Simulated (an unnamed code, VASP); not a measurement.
# Two plane-wave programs on TaRu2

```
Ta Ru
1.0
     0.00000    2.77297    2.77297
     2.77297    0.00000    2.77297
     2.77297    2.77297    0.00000
Ta Ru
1 2
Direct
  0.50000 0.50000 0.50000
  0.75000 0.75000 0.75000
  0.25000 0.25000 0.25000
```

Alike in both runs: task relaxation of cell and atoms; functional PBE; k mesh 6 × 6 × 6; occupations gaussian, width 0.1 eV; no spin polarisation.

```csv
,VASP,unnamed code
version,VASP 6.6.1,unnamed code
potentials or method,"VASP PAW PBE potentials, release 64 (Ta_pv, Ru_pv), cutoff 600 eV","scalar-relativistic, plane waves, PAW"
valence electrons in the cell,39,45
```

|  | VASP | unnamed code | unnamed code less VASP |
| --- | --- | --- | --- |
| gap on the k mesh at the Fermi level, each at its own relaxed structure (eV) | none | none | - |
| relaxed volume (Å³/atom) | 17.84 | 17.83 | -0.017 |
| relaxed length of the cell vector where the two differ most in proportion (Å) | 4.230 | 4.229 | -0.0013 |

A gap of «none» marks a metal or a gap that the smearing closes. VASP's potentials hold 39 valence electrons a cell and the unnamed code's 45, so a difference there can come from the potentials and not from the codes.

Neither program's run includes spin-orbit coupling. Noted on VASP's run: the volume moved by over 15 %.

Cost of the runs:

|  | VASP | unnamed code |
| --- | --- | --- |
| wall time | not given | 25 s |
| run on | 1 core | 1 thread |
| processor | Intel Xeon 8259CL | Intel Xeon at 2.5 GHz (Skylake/Cascade Lake) |
| launch command | `mpirun -np 1 vasp_std > vasp.out` | `dft run input.yaml --threads 1 --pin off --max-ram 2560MiB --backend cpu --events-out ev --progress --plain --runs-dir out` |

Each time is that of a single run on a host shared with other jobs, which can slow it. The unnamed code's time covers its whole relaxation, of 8 steps. The unnamed code was a development build. These times show the scale of the cost.
